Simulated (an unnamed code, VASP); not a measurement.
**One calculation of PbF2, two programs**

```
Pb F
1.0
     2.93642    2.93642    0.00000
    -2.93642    2.93642    0.00000
     0.00000    2.93642    2.93642
Pb F
1 2
Direct
  0.00000 0.00000 0.00000
  0.25000 0.75000 0.50000
  0.75000 0.25000 0.50000
```

Alike in both runs: task single point; functional r2SCAN; k mesh 8 × 8 × 8; no spin polarisation.

|  | VASP | unnamed code |
| --- | --- | --- |
| version | VASP 6.6.1 | unnamed code |
| potentials or method | VASP PAW PBE potentials, release 64 (Pb_d, F) | PAW with the unnamed code's default frozen-core files, scalar-relativistic |
| plane-wave cutoff (eV) | 520 | 500 |
| occupations | gaussian, width 0.01 eV | fixed |
| valence electrons in the cell | 28 | 28 |

```csv
,VASP,unnamed code,unnamed code less VASP
gap on the k mesh at the Fermi level (eV),4.92,4.92,-0.001
pressure (GPa),2.0,2.0,+0.06
```

VASP's potentials were made for PBE, not for r2SCAN.

Spin-orbit coupling is off throughout.

How long it took:

- unnamed code: 10 s of wall time on 1 thread of an Arm Neoverse N1, started by `dft run input.yaml --threads 1 --pin off --max-ram 3072MiB --backend cpu --events-out ev --progress --plain --runs-dir out`.

Each run was timed once on a shared host, so it is rough. A time includes anything else that the run computed. The unnamed code was a development build.
